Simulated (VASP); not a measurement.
**Si16HC16 (a cell with a defect): single point with PBE**

The system is Si16HC16 (a cell with a defect).

```
CELL_PARAMETERS angstrom
6.18826 0.00000 0.00000
-3.09413 5.35919 0.00000
0.00000 0.00000 10.12930
ATOMIC_POSITIONS crystal
Si 0.30247 0.19656 0.92535
Si 0.16602 0.33298 0.43775
Si 0.99633 0.99796 0.68644
Si 0.99983 0.99719 0.19020
Si 0.32631 0.65658 0.93512
Si 0.16688 0.83255 0.43808
Si 0.99879 0.50019 0.68786
Si 0.99802 0.50097 0.18787
Si 0.84244 0.17270 0.93510
Si 0.66642 0.33207 0.43807
Si 0.49948 0.99950 0.68687
Si 0.50161 0.99735 0.19129
Si 0.83356 0.66549 0.93903
Si 0.66654 0.83242 0.43866
Si 0.50106 0.50265 0.68645
Si 0.50183 0.49916 0.19021
C 0.33234 0.16665 0.74453
C 0.16576 0.33326 0.24734
C 0.99987 0.99916 0.49879
C 0.99551 0.99013 0.00308
C 0.33317 0.66864 0.74698
C 0.16793 0.83333 0.24959
C 0.99959 0.49941 0.49908
C 0.99596 0.50306 0.99930
C 0.83031 0.16579 0.74697
C 0.66566 0.33103 0.24958
C 0.49971 0.99925 0.49810
C 0.51724 0.98169 0.00621
C 0.83245 0.66656 0.74907
C 0.66825 0.83075 0.25169
C 0.49983 0.49910 0.49879
C 0.50885 0.50349 0.00307
H 0.16161 0.33738 0.87575
```

| Item | Value |
| --- | --- |
| Program | VASP 6.6.1 |
| Task | single point |
| Functional | PBE |
| Potentials or basis | VASP PAW PBE potentials, release 64 (Si, C, H) |
| Cutoff | 520 eV |
| k mesh | 1 × 1 × 1 |
| Occupations | fermi-dirac, width 0.01 eV |
| Spin | collinear spin |
| Fixed moment | 1 μB |

```yaml
Pressure: 6.1 GPa
Largest_force: 0.025 eV/Å
Net_moment: 1.00 μB per cell
Site_moments: Si +0.00, -0.00, -0.01 (each value once); C +0.01, +0.00, +0.08, -0.00, +0.02, +0.29, +0.03 (each value once); H -0.00 μB
Valence_electrons_inside_the_program's_atomic_spheres: Si 1.66, 1.65, 1.63, 1.64, 1.67, 1.68 (each value once); C 2.58, 2.56, 2.57, 2.47 (each value once); H 0.66
```

Forces on the atoms (eV/Å):
```
Si  -0.012  0.003 -0.008
Si   0.001 -0.001  0.011
Si  -0.002  0.003 -0.002
Si   0.000  0.000 -0.004
Si  -0.005 -0.012 -0.004
Si   0.001  0.004  0.014
Si   0.009 -0.004 -0.003
Si  -0.001  0.000 -0.005
Si   0.003  0.007  0.000
Si  -0.001  0.000  0.014
Si  -0.002 -0.001 -0.008
Si  -0.003  0.001  0.014
Si  -0.009  0.000  0.006
Si  -0.004  0.004  0.017
Si  -0.008 -0.001 -0.005
Si  -0.003 -0.001 -0.008
C   -0.001 -0.002  0.003
C    0.004 -0.002  0.001
C   -0.002  0.004  0.000
C    0.001 -0.001 -0.004
C    0.000 -0.009  0.006
C   -0.004  0.001 -0.010
C    0.002 -0.004 -0.004
C    0.019 -0.013 -0.009
C    0.013  0.006  0.007
C   -0.002  0.003 -0.007
C    0.003  0.004  0.013
C   -0.002  0.004 -0.005
C    0.008 -0.002 -0.002
C   -0.007  0.003 -0.015
C   -0.002  0.003  0.000
C    0.008  0.004 -0.001
H   -0.004  0.001  0.001
```

Stress tensor (GPa, compression positive):
```
10.50  0.75  0.46
 0.75 11.37 -0.27
 0.46 -0.27 -3.53
```

It took 2.3 min on 1 thread of Intel(R) Xeon(R) Processor (Emerald Rapids) (shared host), peak memory 0.55 GiB.

Caveat: the k points lie up to 1.17 Å⁻¹ apart, too coarse for converged energies, forces and pressures; the total moment is fixed, so each spin has its own Fermi level and the state may be an excited one.
